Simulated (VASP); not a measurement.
A run of VASP 6.6.1 is set up as follows.

The input INCAR:

```
SYSTEM = Hg
PREC = Accurate
ENCUT = 520
EDIFF = 1E-6
ISMEAR = -1
SIGMA = 0.08
LREAL = .FALSE.
LASPH = .TRUE.
NELM = 60
ALGO = Normal
ISIF = 2
LWAVE = .FALSE.
LCHARG = .TRUE.
GGA = CA
LELF = .TRUE.
LVHAR = .TRUE.
NBANDS = 25
```

KPOINTS

```
Automatic mesh
0
G
  9 9 12
  0 0 0
```

The input POSCAR:

```
Hg
1.0
    4.3294077863      0.0000000000      0.0000000000
   -2.1647038931      3.7493771263      0.0000000000
    0.0000000000      0.0000000000      2.5288329272
Hg
3
Direct
    0.0000000000      0.0000000000      0.0000000000
    0.3333333333      0.6666666667      0.5000000000
    0.6666666667      0.3333333333      0.5000000000
```

Potentials or basis: VASP PAW LDA potentials, release 64 (Hg).

The run is started by

```bash
$ cat potpaw_LDA.64/Hg/POTCAR > POTCAR
$ mpirun -np 1 vasp_std > vasp.out
```

Estimate the band gap on the k mesh.

zero (bands 18 and 19 overlap by 3.79 eV).

Estimate the pressure.

138.9 GPa.

Stress tensor (GPa, compression positive):
```
138.39   0.00   0.00
  0.00 138.39   0.00
  0.00   0.00 139.80
```

Caveat: the cell stands under pressure; spin-orbit coupling is left out, which moves the levels of the heavy elements.

Run time: the LDA single point behind this (3 atoms in its input) took 30 s of wall time on one MPI rank of Intel Xeon 8481C. The host was shared with other jobs.
